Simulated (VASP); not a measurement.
Wanted: the native input for a VASP 6.6.1 run.

```
Task                   : single point
Functional             : LDA
Potentials or basis    : VASP PAW LDA potentials, release 64 (Si)
Cutoff                 : 500 eV
k mesh                 : 8 × 8 × 8
Occupations            : gaussian, width 0.01 eV
Spin                   : no spin polarisation
Dipole correction      : no
Further INCAR settings : ALGO = Normal; EDIFF = 1e-06; NBANDS = 11
```

The structure of Si lies in POSCAR:

```
Si
1.0
    0.0000000000      2.7155000000      2.7155000000
    2.7155000000      0.0000000000      2.7155000000
    2.7155000000      2.7155000000      0.0000000000
Si
2
Direct
    0.0000000000      0.0000000000      0.0000000000
    0.2500000000      0.2500000000      0.2500000000
```

The input as run:

INCAR

```
PREC = Accurate ; ENCUT = 500
EDIFF = 1E-6 ; ISMEAR = 0
SIGMA = 0.01 ; LREAL = F
LASPH = T ; NELM = 120
ALGO = Normal ; ISIF = 2
LWAVE = F ; LCHARG = T
LELF = T ; LVHAR = T
NBANDS = 11 ; GGA_COMPAT = F
```

KPOINTS

```
Automatic mesh
0
Gamma
  8 8 8
```

Potentials or basis: VASP PAW LDA potentials, release 64 (Si).

Launch:

```sh
$ cat potpaw_LDA.64/Si/POTCAR > POTCAR
$ mpirun -np 1 vasp_std > vasp.out
```

Results of the run:

- Pressure: -1.5 GPa
- Band gap on the k mesh: 0.51 eV (least direct gap 2.52 eV)

Run time: 8.8 s on 1 thread of Intel Xeon 8481C (shared host), peak memory 0.13 GiB.
